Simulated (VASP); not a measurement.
# PbF2 (Fm-3m) in VASP: single point with LDA

Aim: the single point of PbF2 with LDA.

Everything below comes from runs of VASP 6.6.1. Logs are shortened: lines on timing, memory, paths and dates and some standing lists are left out, and cuts for length are marked.

**1. The cell of the first run**

Symmetry: Fm-3m, No. 225, cubic system. The conventional cell has a = 5.811 Å, b = 5.811 Å, c = 5.811 Å, α = 90.00°, β = 90.00°, γ = 90.00°. Within 3.3 Å of Pb (site symmetry m-3m) lie 8 F at 2.52 Å. F (site symmetry -43m) has 4 Pb at 2.52 Å and 6 F at 2.91 Å within 3.3 Å.

**2. Single point, LDA**

The input, INCAR:

```
  PREC = Accurate
  ENCUT = 600
  EDIFF = 1E-6
  ISMEAR = 0
  SIGMA = 0.02
  LREAL = False
  LASPH = True
  NELM = 120
  ALGO = Normal
  ISIF = 2
  LWAVE = False
  LCHARG = True
  GGA = CA
  LELF = True
  LVHAR = True
  NBANDS = 21
  GGA_COMPAT = False
```

The input, KPOINTS:

```
Automatic mesh
0
Gamma
  6 6 6
```

The input, POSCAR:

```
PbF2
1.0
    0.0000000000      2.9057103635      2.9057103635
    2.9057103635      0.0000000000      2.9057103635
    2.9057103635      2.9057103635      0.0000000000
Pb F
1 2
Direct
    0.0000000000      0.0000000000      0.0000000000
    0.7500000000      0.7500000000      0.7500000000
    0.2500000000      0.2500000000      0.2500000000
```

Potentials or basis: VASP PAW LDA potentials, release 64 (Pb_d, F).

Started as:

```console
cat potpaw_LDA.64/Pb_d/POTCAR potpaw_LDA.64/F/POTCAR > POTCAR
mpirun -np 1 vasp_std > vasp.out
```

OUTCAR:

```text
PREC = Accurate
   ENCUT = 600
   EDIFF = 1E-6
   ISMEAR = 0
   LREAL = False
   LASPH = True
   NELM = 120
   ISIF = 2
   GGA = CA

 ion  position               nearest neighbor table
   1  0.000  0.000  0.000-   2 2.52   2 2.52   2 2.52   2 2.52   3 2.52   3 2.52   3 2.52   3 2.52

   2  0.750  0.750  0.750-   1 2.52   1 2.52   1 2.52   1 2.52
   3  0.250  0.250  0.250-   1 2.52   1 2.52   1 2.52   1 2.52

  LATTYP: Found a face centered cubic cell.
 ALAT       =     5.8114207270

  Lattice vectors:

 A1 = (   0.0000000000,   2.9057103635,   2.9057103635)
 A2 = (   2.9057103635,   0.0000000000,   2.9057103635)
 A3 = (   2.9057103635,   2.9057103635,   0.0000000000)

Analysis of symmetry for initial positions (statically):
=====================================================================
 Subroutine PRICEL returns:
 Original cell was already a primitive cell.

 Routine SETGRP: Setting up the symmetry group for a
 face centered cubic supercell.

 Subroutine GETGRP returns: Found 48 space group operations
 (whereof 48 operations were pure point group operations)
 out of a pool of 48 trial point group operations.

The static configuration has the point symmetry O_h .

Analysis of symmetry for dynamics (positions and initial velocities):
=====================================================================
 Subroutine PRICEL returns:
 Original cell was already a primitive cell.

 Routine SETGRP: Setting up the symmetry group for a
 face centered cubic supercell.

 Subroutine GETGRP returns: Found 48 space group operations
 (whereof 48 operations were pure point group operations)
 out of a pool of 48 trial point group operations.

The dynamic configuration has the point symmetry O_h .

 Subroutine INISYM returns: Found 48 space group operations
 (whereof 48 operations are pure point group operations),
 and found     1 'primitive' translations

----------------------------------------------------------------------------------------

                                     Primitive cell

  volume of cell :      49.0667

  direct lattice vectors                    reciprocal lattice vectors
     0.000000000  2.905710363  2.905710363    -0.172074962  0.172074962  0.172074962
     2.905710363  0.000000000  2.905710363     0.172074962 -0.172074962  0.172074962
     2.905710363  2.905710363  0.000000000     0.172074962  0.172074962 -0.172074962

  length of vectors
     4.109295004  4.109295004  4.109295004     0.298042577  0.298042577  0.298042577

  position of ions in fractional coordinates (direct lattice)
     0.000000000  0.000000000  0.000000000
     0.750000000  0.750000000  0.750000000
     0.250000000  0.250000000  0.250000000

  ion indices of the primitive-cell ions
   primitive index   ion index
                 1           1
                 2           2
                 3           3

----------------------------------------------------------------------------------------

 KPOINTS: Automatic mesh

Automatic generation of k-mesh.
 Grid dimensions read from file:
 generate k-points for:    6    6    6

 Generating k-lattice:

  Cartesian coordinates                     Fractional coordinates (reciprocal lattice)
    -0.028679160  0.028679160  0.028679160     0.166666667  0.000000000  0.000000000
     0.028679160 -0.028679160  0.028679160     0.000000000  0.166666667  0.000000000
     0.028679160  0.028679160 -0.028679160     0.000000000  0.000000000  0.166666667

  Length of vectors
     0.049673763  0.049673763  0.049673763

  Shift w.r.t. Gamma in fractional coordinates (k-lattice)
     0.000000000  0.000000000  0.000000000

 Subroutine IBZKPT returns following result:
 ===========================================

 Found     16 irreducible k-points:

 Following reciprocal coordinates:
            Coordinates               Weight
  0.000000  0.000000  0.000000      1.000000
  0.166667  0.000000  0.000000      8.000000
  0.333333  0.000000  0.000000      8.000000
  0.500000  0.000000  0.000000      4.000000
  0.166667  0.166667  0.000000      6.000000
  0.333333  0.166667  0.000000     24.000000
[... 8 lines left out ...]
 -0.333333  0.333333  0.166667     24.000000
 -0.333333  0.500000  0.166667     12.000000
   k-points           NKPTS =     16   k-points in BZ     NKDIM =     16   number of bands    NBANDS=     21
   number of dos      NEDOS =    301   number of ions     NIONS =      3
   total plane-waves  NPLWV =  46656
   dimension x,y,z NGX =    36 NGY =   36 NGZ =   36
   dimension x,y,z NGXF=    72 NGYF=   72 NGZF=   72
   ions per type =               1   2
   NGX,Y,Z   is equivalent  to a cutoff of  14.56, 14.56, 14.56 a.u.
   NGXF,Y,Z  is equivalent  to a cutoff of  29.13, 29.13, 29.13 a.u.
 SYSTEM =  unknown system
   PREC   = accura    normal or accurate (medium, high low for compatibility)
   ISTART =      0    job   : 0-new  1-cont  2-samecut
   ICHARG =      2    charge: 1-file 2-atom 10-const
   ISPIN  =      1    spin polarized calculation?
   LNONCOLLINEAR =      F non collinear calculations
   LSORBIT =      F    spin-orbit coupling
   LASPH  =      T    aspherical Exc in radial PAW
   ENCUT  =  600.0 eV  44.10 Ry    6.64 a.u.   8.21  8.21  8.21*2*pi/ulx,y,z
   NELM   =    120;   NELMIN=  2; NELMDL= -5     # of ELM steps
   EDIFF  = 0.1E-05   stopping-criterion for ELM
   LREAL  =      F    real-space projection
   EDIFFG = 0.1E-04   stopping-criterion for IOM
   NSW    =      0    number of steps for IOM
   IBRION =     -1    ionic relax: 0-MD 1-quasi-New 2-CG
   NFREE  =      0    steps in history (QN), initial steepest desc. (CG)
   ISIF   =      2    stress and relaxation
   ISYM   =      2    0-nonsym 1-usesym 2-fastsym
   POTIM  = 0.5000    time-step for ionic-motion
   TEBEG  =    0.0;   TEEND  =   0.0 temperature during run
   PSTRESS=    0.0 pullay stress
   NELECT =      28.0000    total number of electrons
   NUPDOWN=      -1.0000    fix difference up-down
   EMIN   =  10.00;   EMAX   =-10.00  energy-range for DOS
   EFERMI =   0.00;   METHOD = LEGACY
   ISMEAR =     0;   SIGMA  =   0.02  broadening in eV -4-tet -1-fermi 0-gaus
   EFERMI_NEDOS =   21; number of points for ismear=-14 and -15
   IALGO  =     38    algorithm
   IMIX   =      4    mixing-type and parameters
     AMIX     =   0.40;   BMIX     =  1.00
     AMIX_MAG =   1.60;   BMIX_MAG =  1.00
  volume/ion in A,a.u.               =      16.36       110.37
  Fermi-wavevector in a.u.,A,eV,Ry     =   1.357892  2.566044 25.087379  1.843870
  Thomas-Fermi vector in A             =   2.484772
   LORBIT       =      0    0 simple, 1 ext, 2 COOP (PROOUT), +10 PAW based schemes
   GGA     = CA    functional components
   LHFCALC =     F    Hartree Fock is set to
   AEXX    =    0.0000 exact exchange contribution
   IVDW    =     0    specifies the selected vdW correction
   LEPSILON=     F    determine dielectric tensor
   LRPA    =     F    only Hartree local field effects (RPA)
 non-spin polarized calculation
 Gauss-broadening in eV      SIGMA  =   0.02
  energy-cutoff  :      600.00
  volume of cell :       49.07
 maximum number of plane-waves:      1660
 NGX is ok and might be reduce to    36

 number of electron      28.0000002 magnetization

 Free energy of the ion-electron system (eV)
  ---------------------------------------------------
  ext. energy  EPLUGINS =         0.00000000
  ---------------------------------------------------
  free energy    TOTEN  =       -15.95805807 eV

  energy without entropy =      -15.95805807  energy(sigma->0) =      -15.95805807

 E-fermi :   2.4360     XC(G=0): -10.3631

 val. band max:        2.2418303639   @ k =  -0.3333   0.3333   0.1667
 cond. band min:       6.4767591110   @ k =   0.5000   0.5000   0.0000
 fundamental gap:      4.2349287471
 Fermi energy:         2.4359581127

 k-point     1 :       0.0000    0.0000    0.0000
  band No.  band energies     occupation
      1     -18.9545      2.00000
      2     -18.1629      2.00000
      3     -12.1668      2.00000
      4     -12.1668      2.00000
      5     -12.1668      2.00000
      6     -12.0618      2.00000
[... 13 lines left out ...]
     20      17.2150      0.00000
     21      19.8110      0.00000

 k-point     2 :       0.1667    0.0000    0.0000
  band No.  band energies     occupation
      1     -18.8880      2.00000
      2     -18.2246      2.00000
      3     -12.1524      2.00000
      4     -12.1524      2.00000
      5     -12.0907      2.00000
      6     -12.0615      2.00000
[... 13 lines left out ...]
     20      16.5675      0.00000
     21      18.7297      0.00000

 k-point     3 :       0.3333    0.0000    0.0000
  band No.  band energies     occupation
      1     -18.7300      2.00000
      2     -18.3666      2.00000
      3     -12.1361      2.00000
      4     -12.1361      2.00000
      5     -12.0479      2.00000
      6     -12.0479      2.00000
[... 13 lines left out ...]
     20      15.9453      0.00000
     21      17.2021      0.00000

 k-point     4 :       0.5000    0.0000    0.0000
  band No.  band energies     occupation
      1     -18.5930      2.00000
      2     -18.4921      2.00000
      3     -12.1346      2.00000
      4     -12.1346      2.00000
      5     -12.0342      2.00000
      6     -12.0342      2.00000
[... 13 lines left out ...]
     20      15.7751      0.00000
     21      16.6015      0.00000

 k-point     5 :       0.1667    0.1667    0.0000
  band No.  band energies     occupation
      1     -18.8677      2.00000
      2     -18.2423      2.00000
      3     -12.1375      2.00000
      4     -12.1375      2.00000
      5     -12.0811      2.00000
      6     -12.0735      2.00000
[... 13 lines left out ...]
     20      17.4489      0.00000
     21      18.8783      0.00000
[... 190 lines left out ...]
     20      18.5886      0.00000
     21      19.4043      0.00000

 k-point    14 :       0.5000    0.3333    0.1667
  band No.  band energies     occupation
      1     -18.6404      2.00000
      2     -18.4363      2.00000
      3     -12.0955      2.00000
      4     -12.0822      2.00000
      5     -12.0628      2.00000
      6     -12.0147      2.00000
[... 13 lines left out ...]
     20      18.1760      0.00000
     21      19.0420      0.00000

 k-point    15 :      -0.3333    0.3333    0.1667
  band No.  band energies     occupation
      1     -18.5456      2.00000
      2     -18.5203      2.00000
      3     -12.0924      2.00000
      4     -12.0753      2.00000
      5     -12.0444      2.00000
      6     -11.9820      2.00000
[... 13 lines left out ...]
     20      18.6755      0.00000
     21      18.7203      0.00000

 k-point    16 :      -0.3333    0.5000    0.1667
  band No.  band energies     occupation
      1     -18.5610      2.00000
      2     -18.4979      2.00000
      3     -12.0998      2.00000
      4     -12.0453      2.00000
      5     -12.0433      2.00000
      6     -11.9986      2.00000
[... 13 lines left out ...]
     20      17.5789      0.00000
     21      18.6215      0.00000

------------------------ aborting loop because EDIFF is reached ----------------------------------------

  FORCE on cell =-STRESS in cart. coord.  units (eV):
  Direction    XX          YY          ZZ          XY          YZ          ZX
  --------------------------------------------------------------------------------------
  -------------------------------------------------------------------------------------
  Total       -0.0061540     -0.0061540     -0.0061540     -0.0000000      0.0000000      0.0000000
  in kB       -0.2009454     -0.2009454     -0.2009454     -0.0000000      0.0000000      0.0000000
  external PRESSURE =      -0.2009454 kB  Pullay stress =       0.0000000 kB

 VOLUME and BASIS-vectors are now :
 -----------------------------------------------------------------------------
  energy-cutoff  :      600.00
  volume of cell :       49.07
      direct lattice vectors                 reciprocal lattice vectors
     0.000000000  2.905710363  2.905710363    -0.172074962  0.172074962  0.172074962
     2.905710363  0.000000000  2.905710363     0.172074962 -0.172074962  0.172074962
     2.905710363  2.905710363  0.000000000     0.172074962  0.172074962 -0.172074962

 POSITION                                       TOTAL-FORCE (eV/Angst)
 -----------------------------------------------------------------------------------
      0.00000      0.00000      0.00000         0.000000     -0.000000      0.000000
      4.35857      4.35857      4.35857        -0.000000     -0.000000      0.000000
      1.45286      1.45286      1.45286         0.000000      0.000000     -0.000000
 -----------------------------------------------------------------------------------
    total drift:                                0.000000      0.000000      0.000000

  FREE ENERGIE OF THE ION-ELECTRON SYSTEM (eV)
  ---------------------------------------------------
  free  energy   TOTEN  =       -15.9580580714 eV

  energy  without entropy=      -15.9580580714  energy(sigma->0) =      -15.95805807
```

Run time: 15 s. Hardware: 1 thread of Intel Xeon 8481C, shared host; peak memory 0.17 GiB.

Results:

```yaml
Free_energy: -15.9581 eV
Pressure: 0.0 GPa
Band_gap_on_the_k_mesh: 4.24 eV (least direct gap 4.37 eV)
```

Caveat: spin-orbit coupling is left out, which moves the levels of the heavy elements.
